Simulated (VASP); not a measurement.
# PbO: G0W0 quasiparticle levels with r2SCAN

The system is PbO.

```
Pb O
1.0
     3.98040    0.00000    0.00000
     0.00000    3.98040    0.00000
     0.00000    0.00000    5.00091
Pb O
2 2
Direct
  0.00000 0.50000 0.23663
  0.50000 0.00000 0.76337
  0.00000 0.00000 0.00000
  0.50000 0.50000 0.00000
```

```yaml
Program: VASP 6.6.1
Task: G0W0 quasiparticle levels
Functional: r2SCAN
Potentials_or_basis: VASP PAW PBE potentials, release 64 (Pb_d_GW, O_GW)
Cutoff: 500 eV
k_mesh: 4 × 4 × 2
Occupations: gaussian, width 0.01 eV
Spin: no spin polarisation
Dipole_correction: no
GW_scheme: G0W0
GW_iterations: 1
Cutoff_of_the_response_function: 150
Frequency_points: 96
Empty_bands: 105
Further_INCAR_settings: ALGO = EVGW0; EDIFF = 1e-08; NBANDS = 127
```

```
Quasiparticle gap                                   : 1.78 eV
Least direct quasiparticle gap                      : 2.38 eV
Band gap of the starting levels on the mesh         : 1.54 eV
Least direct gap of the starting levels on the mesh : 2.69 eV
```

Run time: 8.1 min on 1 thread of Intel(R) Xeon(R) 6975P-C (Granite Rapids), on a shared host, peak memory 1.3 GiB.

Caveat: the k points lie up to 0.63 Å⁻¹ apart; bands, screening cutoff and mesh are small and nothing is extrapolated, so the quasiparticle values aren't converged; spin-orbit coupling is left out, which moves the levels of the heavy elements.
